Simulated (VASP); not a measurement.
Set up this calculation in VASP 6.6.1, as the native input.

| Property | Result |
| --- | --- |
| Task | single point |
| Functional | r2SCAN |
| Potentials or basis | VASP PAW PBE potentials, release 64 (Mn_pv) |
| Cutoff | 520 eV |
| k mesh | 16 × 16 × 5 |
| Occupations | fermi-dirac, width 0.1 eV |
| Spin | no spin polarisation |
| Dipole correction | no |
| Further INCAR settings | ALGO = Normal; EDIFF = 1e-06; NBANDS = 34 |

Mn:

```
CELL_PARAMETERS angstrom
2.42639 0.00000 0.00000
-1.21320 2.10132 0.00000
0.00000 0.00000 7.85043
ATOMIC_POSITIONS crystal
Mn 0.00000 0.00000 0.00000
Mn 0.00000 0.00000 0.50000
Mn 0.33333 0.66667 0.25000
Mn 0.66667 0.33333 0.75000
```

This isn't the form of Mn at room conditions, which is a 58-atom cubic cell.

One way to write it, as run:

POSCAR

```
Mn
1.0
    2.4263904717      0.0000000000      0.0000000000
   -1.2131952358      2.1013157880      0.0000000000
    0.0000000000      0.0000000000      7.8504340997
Mn
4
Direct
    1.0000000000      1.0000000000      0.0000000000
    1.0000000000      0.0000000000      0.5000000000
    0.3333333333      0.6666666667      0.2500000000
    0.6666666667      0.3333333333      0.7500000000
```

INCAR.step1

```
PREC = Accurate
ENCUT = 520
ISMEAR = -1
SIGMA = 0.1
LREAL = F
LASPH = T
NELM = 100
NBANDS = 34
GGA = PE
ALGO = Normal
EDIFF = 1E-4
LWAVE = T
LCHARG = F
```

INCAR.step2

```
PREC = Accurate
ENCUT = 520
EDIFF = 1E-6
ISMEAR = -1
SIGMA = 0.1
LREAL = F
LASPH = T
NELM = 100
ALGO = Normal
ISIF = 2
LWAVE = F
LCHARG = F
METAGGA = R2SCAN
LMIXTAU = T
NBANDS = 34
ISTART = 1
```

KPOINTS

```
regular mesh
0
Gamma
  16 16 5
```

Potentials or basis: VASP PAW PBE potentials, release 64 (Mn_pv).

Launch:

```bash
$ cat potpaw_PBE.64/Mn_pv/POTCAR > POTCAR
$ cp INCAR.step1 INCAR
$ mpirun -np 1 vasp_std > vasp.out
$ cp INCAR.step2 INCAR
$ mpirun -np 1 vasp_std > vasp.out
```

Results of the run:

```
Pressure               : 14.0 GPa
Band gap on the k mesh : zero (bands 26 and 27 overlap by 2.38 eV)
```

Caveat: the cell stands under pressure; the PAW data sets were made with another functional, which shifts forces and pressure a little; the run has no spin polarisation.

Wall time 4.4 min on 1 thread of Intel(R) Xeon(R) 6975P-C (Granite Rapids) (shared host), peak memory 0.21 GiB.
